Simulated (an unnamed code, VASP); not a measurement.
Two plane-wave programs on ZnAu

INCAR

```
SYSTEM = ZnAu
PREC = Accurate ; ENCUT = 520
EDIFF = 1E-7 ; ISMEAR = 0
SIGMA = 0.05 ; LREAL = .False.
LASPH = .True. ; NELM = 150
ALGO = Normal ; ISIF = 2
LWAVE = .False. ; LCHARG = .False.
LNONCOLLINEAR = .True. ; MAGMOM = 0 0 0 0 0 0
LORBIT = 11 ; LSORBIT = .True.
GGA_COMPAT = .False. ; LORBMOM = .True.
LMAXMIX = 4 ; GGA = PE
NBANDS = 35
```

Contents of KPOINTS:

```
Automatic mesh
0
Gamma
  10 10 10
  0 0 0
```

The input POSCAR:

```
ZnAu
1.0
    3.1793056056      0.0000000000      0.0000000000
    0.0000000000      3.1793056056      0.0000000000
    0.0000000000      0.0000000000      3.2110986617
Zn Au
1 1
Direct
    0.5000000000      0.5000000000      0.5000000000
    0.0000000000      0.0000000000      0.0000000000
```

Input for the unnamed code:

```yaml
crystal:
  lattice:
    - [3.1793056056, 0.0, 0.0]
    - [0.0, 3.1793056056, 0.0]
    - [0.0, 0.0, 3.2110986617]
  atoms:
    - { symbol: Zn, position: [0.5, 0.5, 0.5] }
    - { symbol: Au, position: [0.0, 0.0, 0.0] }
basis:
  ecutwfc: 420
  ecutrho_ratio: 4
kpoints:
  mp_grid: { grid: [10, 10, 10] }
hamiltonian:
  xc: pbe
scf:
  occupations: { method: gaussian, width: 0.05 }
output:
  forces: true
  stress: true
  eigenvalues: true
  populations: true
magnetization:
  noncollinear: true
  spin_orbit: true
```

Change from the starting cell: strain e3 = +0.01, atoms carried along.

Alike in both runs: task single point; functional PBE; k mesh 10 × 10 × 10; occupations gaussian, width 0.05 eV; non-collinear spin, spin-orbit coupling.

```csv
,VASP,unnamed code
version,VASP 6.6.1,unnamed code
potentials or method,"VASP PAW PBE potentials, release 64 (Zn, Au)","plane waves, PAW"
plane-wave cutoff (eV),520,420
valence electrons in the cell,23,31
```

The unnamed code gave:

- pressure (GPa): -1.2
- traceless stress, the component that is largest in VASP (GPa): 0.54

Problem. Estimate VASP's values.

Solution. Pressure (GPa): -0.9; traceless stress, the component that is largest in VASP (GPa): 0.55.

VASP's potentials hold 23 valence electrons a cell and the unnamed code's 31, so a difference there can come from the potentials and not from the codes.

Run times:

- unnamed code: 11 s of wall time on 4 threads of an Arm Neoverse V2, started by `dft run input.yaml --threads 4 --pin off --max-ram 7168MiB --backend cpu --events-out ev --progress --plain --runs-dir out`.

Each run was timed once on a shared host, so it is rough. A time includes anything else that the run computed. The unnamed code was a development build. These times show the scale of the cost.
